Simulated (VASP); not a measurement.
# InAs in VASP: notebook, part 2 of 2

VASP 6.6.1. Earlier steps stand in the parts before.

## (4) Single point, PBE (atoms displaced along a vibrational mode)

The input, INCAR:

```
PREC = Accurate
ENCUT = 500
EDIFF = 1E-6
ISMEAR = 0
SIGMA = 0.15
LREAL = F
LASPH = T
NELM = 120
ALGO = Normal
ISIF = 2
LWAVE = F
LCHARG = F
GGA = PE
NBANDS = 26
GGA_COMPAT = F
```

The input, KPOINTS:

```
regular mesh
0
Gamma
  10 10 8
```

The input, POSCAR:

```
InAs
1.0
    0.0000000000     -3.0934008791     -3.0934008791
    0.0000000000      3.0934008791     -3.0934008791
    6.1868017581      0.0000000000      0.0000000000
In As
2 2
Direct
    0.4965101255      0.4965101255      0.5000000000
    0.0034898745      0.0034898745      0.0000000000
    0.0067886449      0.4932113551      0.2500000000
    0.4932113551      0.0067886449      0.7500000000
```

Command:

```bash
$ cat potpaw_PBE.64/In_d/POTCAR potpaw_PBE.64/As/POTCAR > POTCAR
$ mpirun -np 1 vasp_std > vasp.out
```

Wall time 3.2 min (1 thread of Oxide Virtual Turin-like, shared host); peak memory 0.46 GiB.

The run converged. Its results:

- Free energy: -15.4127 eV
- Pressure: 0.1 GPa
- Largest force: 0.457 eV/Å
- Band gap on the k mesh: zero (filled and empty bands touch)

Forces in eV/Å, atoms in the order of the input:
```
In   0.000  0.000 -0.360
In   0.000  0.000  0.360
As   0.000  0.457  0.000
As   0.000 -0.457  0.000
```

Levels at points of the mesh, in eV from the Fermi level:
| k point | band 15 | band 16 | band 17 | band 18 | band 19 | band 20 | band 21 | band 22 |
| --- | --- | --- | --- | --- | --- | --- | --- | --- |
| (0.00, 0.00, 0.00) | -2.22 | -0.66 | -0.12 | -0.12 | -0.11 | 1.54 | 1.92 | 3.75 |
| (0.50, 0.00, 0.00) | -2.72 | -2.64 | -1.11 | -0.99 | 2.27 | 2.33 | 4.77 | 4.78 |
| (0.50, 0.50, 0.00) | -2.27 | -2.22 | -2.22 | -2.17 | 1.53 | 1.55 | 1.93 | 1.94 |
| (0.00, 0.00, 0.50) | -1.40 | -1.40 | -1.39 | -1.39 | 2.17 | 2.17 | 2.47 | 2.47 |
| (0.50, 0.00, 0.50) | -1.06 | -1.06 | -0.96 | -0.96 | 0.70 | 0.70 | 4.44 | 4.44 |
| (0.50, 0.50, 0.50) | -2.80 | -2.80 | -2.68 | -2.68 | 3.74 | 3.74 | 4.20 | 4.20 |

Caveat: the cell differs from its parent crystal (atoms displaced along a vibrational mode); semilocal functionals underestimate gaps, and a narrow one can read as zero; spin-orbit coupling is left out, which moves the levels of the heavy elements.

## (5) Single point, PBE (atoms displaced along several vibrational modes)

The input, INCAR:

```
SYSTEM = InAs
PREC = Accurate
ENCUT = 500
EDIFF = 1E-6
ISMEAR = 0
SIGMA = 0.15
LREAL = .False.
LASPH = .True.
NELM = 120
ALGO = Normal
ISIF = 2
LWAVE = .False.
LCHARG = .True.
GGA = PE
LELF = .True.
LVHAR = .True.
NBANDS = 26
GGA_COMPAT = .False.
```

The input, KPOINTS:

```
Automatic mesh
0
Gamma
  10 10 8
  0 0 0
```

The input, POSCAR:

```
InAs
1.0
    0.0000000000     -3.0934008791     -3.0934008791
    0.0000000000      3.0934008791     -3.0934008791
    6.1868017581      0.0000000000      0.0000000000
In As
2 2
Direct
    0.4918530059      0.5046571196      0.5000000000
   -0.0046571196      0.0081469941      0.0000000000
    0.0132055306      0.4867944694      0.2500000000
    0.5064168857     -0.0064168857      0.7500000000
```

Command:

```bash
$ cat potpaw_PBE.64/In_d/POTCAR potpaw_PBE.64/As/POTCAR > POTCAR
$ mpirun -np 1 vasp_std > vasp.out
```

Run time: 5.4 min. Hardware: 1 thread of Oxide Virtual Turin-like, shared host; peak memory 0.6 GiB.

The run converged. Its results:

| Property | Result |
| --- | --- |
| Free energy | -15.3663 eV |
| Pressure | 0.2 GPa |
| Largest force | 0.890 eV/Å |
| Band gap on the k mesh | 0.13 eV |

Forces on the atoms (eV/Å):
```
In   0.046 -0.663 -0.183
In  -0.046 -0.663  0.183
As   0.000  0.890  0.000
As   0.000  0.437  0.000
```

Stress tensor (GPa, compression positive):
```
 0.33  0.00 -1.75
 0.00  0.09  0.00
-1.75  0.00  0.32
```

Levels at points of the mesh, in eV from the valence-band top:
| k point | band 14 | band 15 | band 16 | band 17 | band 18 | band 19 | band 20 | band 21 | band 22 | band 23 |
| --- | --- | --- | --- | --- | --- | --- | --- | --- | --- | --- |
| (0.00, 0.00, 0.00) | -2.14 | -2.13 | -0.59 | -0.25 | -0.03 | 0.13 | 1.60 | 1.99 | 3.71 | 3.82 |
| (0.50, 0.00, 0.00) | -4.76 | -2.64 | -2.60 | -1.00 | -0.94 | 2.35 | 2.38 | 4.80 | 4.82 | 5.02 |
| (0.50, 0.50, 0.00) | -5.57 | -2.25 | -2.14 | -2.13 | -2.05 | 1.50 | 1.60 | 1.99 | 2.10 | 8.57 |
| (0.00, 0.00, 0.50) | -3.70 | -1.33 | -1.32 | -1.31 | -1.30 | 2.23 | 2.24 | 2.54 | 2.54 | 5.93 |
| (0.50, 0.00, 0.50) | -5.31 | -1.13 | -1.06 | -0.80 | -0.75 | 0.65 | 0.89 | 4.28 | 4.41 | 4.77 |
| (0.50, 0.50, 0.50) | -5.46 | -2.81 | -2.78 | -2.57 | -2.54 | 3.83 | 3.87 | 4.20 | 4.24 | 4.75 |

Caveat: the cell differs from its parent crystal (atoms displaced along several vibrational modes); the smearing spreads over this small gap; semilocal functionals underestimate gaps, and a narrow one can read as zero; spin-orbit coupling is left out, which moves the levels of the heavy elements. A k mesh can miss the band edges.

## (6) Single point, PBE (atoms displaced along a vibrational mode)

INCAR is that of step 5.

KPOINTS is that of step 5.

The input, POSCAR:

```
InAs
1.0
    0.0000000000     -3.0934008791     -3.0934008791
    0.0000000000      3.0934008791     -3.0934008791
    6.1868017581      0.0000000000      0.0000000000
In As
2 2
Direct
    0.4968042451      0.5031957549      0.5000000000
   -0.0031957549      0.0031957549      0.0000000000
    0.0048975224      0.4951024776      0.2500000000
    0.5048975224     -0.0048975224      0.7500000000
```

Potentials or basis: VASP PAW PBE potentials, release 64 (In_d, As).

Command:

```bash
$ cat potpaw_PBE.64/In_d/POTCAR potpaw_PBE.64/As/POTCAR > POTCAR
$ mpirun -np 1 vasp_std > vasp.out
```

Run time: 6.4 min. Hardware: 1 thread of Oxide Virtual Turin-like, shared host; peak memory 0.61 GiB.

The run converged. Its results:

* Free energy: -15.4231 eV
* Pressure: 0.1 GPa
* Largest force: 0.332 eV/Å
* Band gap on the k mesh: 0.09 eV

Forces on the atoms (eV/Å):
```
In   0.000 -0.332  0.000
In   0.000 -0.332  0.000
As   0.000  0.332  0.000
As   0.000  0.332  0.000
```

Stress tensor (GPa, compression positive):
```
 0.10  0.00 -0.87
 0.00  0.05  0.00
-0.87  0.00  0.11
```

Levels at points of the mesh, in eV from the valence-band top:
```csv
k point,band 14,band 15,band 16,band 17,band 18,band 19,band 20,band 21,band 22,band 23
"(0.00, 0.00, 0.00)",-2.10,-2.10,-0.55,-0.10,0.00,0.09,1.65,2.03,3.80,3.87
"(0.50, 0.00, 0.00)",-4.78,-2.57,-2.57,-0.94,-0.94,2.42,2.42,4.89,4.89,5.14
"(0.50, 0.50, 0.00)",-5.55,-2.15,-2.10,-2.10,-2.06,1.62,1.65,2.03,2.07,8.71
"(0.00, 0.00, 0.50)",-3.65,-1.28,-1.28,-1.28,-1.28,2.29,2.29,2.59,2.59,6.02
"(0.50, 0.00, 0.50)",-5.35,-0.98,-0.97,-0.82,-0.81,0.75,0.87,4.48,4.53,4.73
"(0.50, 0.50, 0.50)",-5.43,-2.70,-2.70,-2.56,-2.56,3.91,3.91,4.26,4.26,4.80
```

Caveat: the cell differs from its parent crystal (atoms displaced along a vibrational mode); the smearing spreads over this small gap; semilocal functionals underestimate gaps, and a narrow one can read as zero; spin-orbit coupling is left out, which moves the levels of the heavy elements.

## (7) Single point, PBE (atoms displaced along several vibrational modes)

The input, INCAR:

```
SYSTEM = InAs
PREC = Accurate ; ENCUT = 500
EDIFF = 1E-6 ; ISMEAR = 0
SIGMA = 0.15 ; LREAL = .FALSE.
LASPH = .TRUE. ; NELM = 120
ALGO = Normal ; ISIF = 2
LWAVE = .FALSE. ; LCHARG = .FALSE.
GGA = PE ; NBANDS = 26
GGA_COMPAT = .FALSE.
```

The input, KPOINTS:

```
regular mesh
0
G
  10 10 8
  0 0 0
```

The input, POSCAR:

```
InAs
1.0
    0.0000000000     -3.0934008791     -3.0934008791
    0.0000000000      3.0934008791     -3.0934008791
    6.1868017581      0.0000000000      0.0000000000
In As
2 2
Direct
    0.4950593079      0.5014508177      0.5000000000
   -0.0014508177      0.0049406921      0.0000000000
    0.0082918448      0.4917081552      0.2500000000
    0.5015031999     -0.0015031999      0.7500000000
```

Command:

```bash
$ cat potpaw_PBE.64/In_d/POTCAR potpaw_PBE.64/As/POTCAR > POTCAR
$ mpirun -np 1 vasp_std > vasp.out
```

It took 8.5 min on 1 thread of Oxide Virtual Turin-like, shared host; peak memory 0.61 GiB.

The run converged. Its results:

| Quantity | Value |
| --- | --- |
| Free energy | -15.4163 eV |
| Pressure | 0.1 GPa |
| Largest force | 0.560 eV/Å |
| Band gap on the k mesh | 0.09 eV |

Forces on the atoms (eV/Å):
```
In   0.023 -0.332 -0.181
In  -0.023 -0.332  0.181
As   0.000  0.560  0.000
As   0.000  0.104  0.000
```

Stress tensor (GPa, compression positive):
```
 0.14  0.00 -0.87
 0.00  0.07  0.00
-0.87  0.00  0.13
```

Levels at points of the mesh, in eV from the valence-band top:
| k point | band 14 | band 15 | band 16 | band 17 | band 18 | band 19 | band 20 | band 21 | band 22 | band 23 |
| --- | --- | --- | --- | --- | --- | --- | --- | --- | --- | --- |
| (0.00, 0.00, 0.00) | -2.10 | -2.10 | -0.55 | -0.10 | 0.00 | 0.09 | 1.65 | 2.03 | 3.81 | 3.87 |
| (0.50, 0.00, 0.00) | -4.72 | -2.59 | -2.55 | -0.97 | -0.91 | 2.40 | 2.43 | 4.88 | 4.89 | 5.08 |
| (0.50, 0.50, 0.00) | -5.55 | -2.16 | -2.10 | -2.10 | -2.05 | 1.62 | 1.65 | 2.04 | 2.07 | 8.68 |
| (0.00, 0.00, 0.50) | -3.65 | -1.29 | -1.29 | -1.28 | -1.28 | 2.28 | 2.29 | 2.58 | 2.59 | 6.02 |
| (0.50, 0.00, 0.50) | -5.35 | -1.00 | -0.95 | -0.84 | -0.79 | 0.75 | 0.87 | 4.46 | 4.55 | 4.71 |
| (0.50, 0.50, 0.50) | -5.43 | -2.72 | -2.69 | -2.57 | -2.55 | 3.89 | 3.90 | 4.26 | 4.28 | 4.80 |

Caveat: the cell differs from its parent crystal (atoms displaced along several vibrational modes); the smearing spreads over this small gap; semilocal functionals underestimate gaps, and a narrow one can read as zero; spin-orbit coupling is left out, which moves the levels of the heavy elements.

## (8) Overview

```tsv
cell	gap on the mesh (eV)	pressure (GPa)	largest force (eV/Å)
as given, atomic positions A	none	0.1	0.23
as given, atomic positions B	0.01	0.3	0.69
as given, atomic positions C	none	0.1	0.46
as given, atomic positions D	0.13	0.2	0.89
as given, atomic positions E	0.09	0.1	0.33
as given, atomic positions F	0.09	0.1	0.56
```

Alike in all rows: task single point; level PBE; potentials or basis VASP PAW PBE potentials, release 64 (In_d, As); no spin polarisation; k mesh 10 × 10 × 8; cutoff (eV) 500; smearing gaussian 0.15 eV.

Caveats: semilocal functionals underestimate gaps, and a narrow one can read as zero; spin-orbit coupling is left out, which moves the levels of the heavy elements; the smearing spreads over this small gap (at least some runs).

Absolute energies hang on the potentials; compare differences alone.
